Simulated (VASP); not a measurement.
Here is a VASP 6.6.1 calculation.

POSCAR

```
TaIn30O48
1.0
   10.2885650300      0.0000000000      0.0000000000
    0.0000000000     10.2885650300      0.0000000000
    0.0000000000      0.0000000000     10.2885650300
In Ta O
30 1 48
Direct
   -0.0116924300      0.7482003500      0.5451974200
    0.4998711900      0.2438505900      0.0395230800
    0.0058967100      0.2557809700      0.4653976100
    0.4982170100      0.7465101000      0.9631831500
    0.7539586700      0.2455459300      0.7520382600
    0.2504726600      0.2529748000      0.7506473000
    0.7522727300      0.7488631900      0.2471279000
    0.0385235400      0.4927487800      0.2507705300
    0.5314171300     -0.0017176600      0.7529506700
    0.4633497400     -0.0014395100      0.2437899000
    0.9669210300      0.4989410300      0.7540448200
    0.0112573800      0.7453025500      0.0454701700
    0.4972111400      0.2510165200      0.5369650500
    0.0039185700      0.2460761200      0.9665959600
    0.5264984500      0.7436768600      0.4699170700
    0.2456790400      0.0426476800      0.5034941900
    0.7562301800      0.5322846800      0.0024794700
    0.0374741800     -0.0004618300      0.7536869800
    0.5437687900      0.4914412700      0.2430383300
    0.2415215200      0.7480788400      0.7434961400
    0.7533720300      0.2458438700      0.2523879600
    0.2503707000      0.2512739900      0.2545966700
    0.7526831600      0.7487991300      0.7596744600
    0.4704626000      0.4799250100      0.7624653400
    0.9692474900     -0.0029253300      0.2520096100
    0.2499324800      0.4667440800      0.0046501800
    0.7518446100      0.9685656300      0.5034512400
    0.2485238100      0.9584103000      0.0078635100
    0.7526649400      0.4587806100      0.5031338900
    0.7511422300      0.0315856200      0.0024931200
    0.2632885900      0.7205839400      0.3577175200
    0.3922058500      0.1503754200      0.3856327300
    0.8901978000      0.6548724900      0.8909502800
    0.1528653100      0.3805607900      0.3836910900
    0.6544569400      0.8820191200      0.8909316200
    0.3451401800      0.6118573500      0.8740176500
    0.8473654100      0.1163206600      0.3922206300
    0.1089284300      0.1589911000      0.6218193500
    0.6176808300      0.6510718900      0.1139682200
    0.3414485200      0.1190636200      0.1138249900
    0.8339613900      0.6151503900      0.6149068200
    0.3366636400      0.6917509200      0.5299664100
    0.8911117500      0.1520808700      0.1186186200
    0.1162218500      0.1093743200      0.3490416200
    0.6151130800      0.6057204600      0.8450171300
    0.3982884400      0.6302515500      0.2872690600
    0.8841653600      0.1079503900      0.8479098000
    0.3810720900      0.8779345100      0.8316083200
    0.8792877500      0.3894792500      0.3459997300
    0.4047593800      0.8577385000      0.1033563500
    0.8930990300      0.3434108900      0.6197110400
    0.1189718600      0.3888710700      0.8474019800
    0.6112273300      0.8885722800      0.3491396800
    0.1168197700      0.8871813800      0.1601994300
    0.6252442700      0.3848796000      0.6584888700
    0.0911548400      0.6635687700      0.3817911300
    0.6105638600      0.1524655800      0.8847551100
    0.1107953100      0.8439261600      0.8860942700
    0.6107117200      0.3420217700      0.3841243600
    0.3189027600      0.8950197500      0.3683044800
    0.8475901200      0.3801694100      0.8911970300
    0.3571687600      0.3817850900      0.6226554000
    0.8443458800      0.8808561600      0.1134802100
    0.1600490400      0.6114332400      0.1205270600
    0.6530954800      0.1136452900      0.6132901400
    0.0990552600      0.6259015800      0.6696988500
    0.6196905600      0.1078223700      0.1579167600
    0.3887838500      0.3394930400      0.8941658000
    0.8815949800      0.8430121400      0.3889059700
    0.1494984500      0.8876820300      0.6051875400
    0.6608752600      0.3766960400      0.1083697600
    0.1589910000      0.1138657300      0.8906790200
    0.6564657300      0.6097363000      0.3881455500
    0.3811496800      0.1067021200      0.6565715300
    0.8861636500      0.6069831300      0.1604111500
    0.3873832300      0.3862109700      0.1583678300
    0.8790742100      0.8922261000      0.6620702400
    0.1123330500      0.3395200100      0.1145761400
    0.6113616100      0.8388701700      0.6242763900
```

File INCAR.step1:

```
SYSTEM = TaIn30O48
ALGO = Normal ; EDIFF = 1E-5
ENCUT = 580 ; GGA = PE
GGA_COMPAT = .FALSE. ; ISMEAR = -1
LASPH = .TRUE. ; LCHARG = .FALSE.
LREAL = Auto ; LWAVE = .TRUE.
NBANDS = 390 ; NELECT = 690.0
NELM = 120 ; PREC = Accurate
SIGMA = 0.01
```

INCAR.step2

```
SYSTEM = TaIn30O48
ALGO = Normal ; EDIFF = 1E-6
ENCUT = 580 ; GGA_COMPAT = .FALSE.
ISIF = 2 ; ISMEAR = -1
ISTART = 1 ; LASPH = .TRUE.
LCHARG = .FALSE. ; LMIXTAU = .TRUE.
LREAL = Auto ; LWAVE = .FALSE.
METAGGA = R2SCAN ; NBANDS = 390
NELECT = 690.0 ; NELM = 120
PREC = Accurate ; SIGMA = 0.01
```

Contents of KPOINTS:

```
k-points
0
G
  1 1 1
  0 0 0
```

Potentials or basis: VASP PAW PBE potentials, release 64 (In_d, Ta_pv, O).

Run with:

```console
$ cat potpaw_PBE.64/In_d/POTCAR potpaw_PBE.64/Ta_pv/POTCAR potpaw_PBE.64/O/POTCAR > POTCAR
$ cp INCAR.step1 INCAR
$ mpirun -np 1 vasp_gam > vasp.out
$ cp INCAR.step2 INCAR
$ mpirun -np 1 vasp_gam > vasp.out
```

(1) Estimate the largest force.

Answers

(1) 0.302 eV/Å.

Caveat: the k points lie up to 0.61 Å⁻¹ apart; the cell carries a net charge on a neutralising background, which shifts energy and pressure; the PAW data sets were made with another functional, which shifts forces and pressure a little.

The r2SCAN single point behind this (79 atoms in its input) needed 1.9 h of wall time on one MPI rank of Intel Xeon 8259CL. The host was shared with other jobs.
